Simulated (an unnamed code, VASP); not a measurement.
TlH2: VASP beside the unnamed code

```
CELL_PARAMETERS angstrom
-1.87754 1.87754 3.07936
1.87754 -1.87754 3.07936
1.87754 1.87754 -3.07936
ATOMIC_POSITIONS crystal
Tl 0.00000 0.00000 0.00000
H 0.59300 0.59300 0.00000
H 0.40700 0.40700 0.00000
```

Alike in both runs: task relaxation of cell and atoms; functional PBE; k mesh 6 × 6 × 6; occupations gaussian, width 0.1 eV; no spin polarisation.

|  | VASP | unnamed code |
| --- | --- | --- |
| version | VASP 6.6.1 | unnamed code |
| potentials or method | VASP PAW PBE potentials, release 64 (Tl_d, H) | scalar-relativistic, plane waves, PAW |
| plane-wave cutoff (eV) | 600 | 420 |
| valence electrons in the cell | 15 | 15 |

VASP gave:

```
gap on the k mesh at the Fermi level, each at its own relaxed structure (eV)  : none
relaxed volume (Å³/atom)                                                      : 17.29
relaxed length of the cell vector where the two differ most in proportion (Å) : 4.267
```

Problem. What did the unnamed code give for the same quantities?

Solution. gap on the k mesh at the Fermi level, each at its own relaxed structure (eV): none; relaxed volume (Å³/atom): 17.19; relaxed length of the cell vector where the two differ most in proportion (Å): 4.273.

A gap of «none» marks a metal or a gap that the smearing closes.

The k mesh is coarse, so the values compare programs but aren't converged. Spin-orbit coupling is off throughout. Noted on VASP's run: the volume moved by over 15 %.

Time and hardware:

- unnamed code: 9.3 s of wall time on 1 thread of an Arm Neoverse V2, started by `dft run input.yaml --threads 1 --pin off --max-ram 2560MiB --backend cpu --events-out ev --progress --plain --runs-dir out`.

Each run was timed once on a host shared with other jobs, which can slow it. The unnamed code's time covers its whole relaxation, of 8 steps. The unnamed code was a development build.
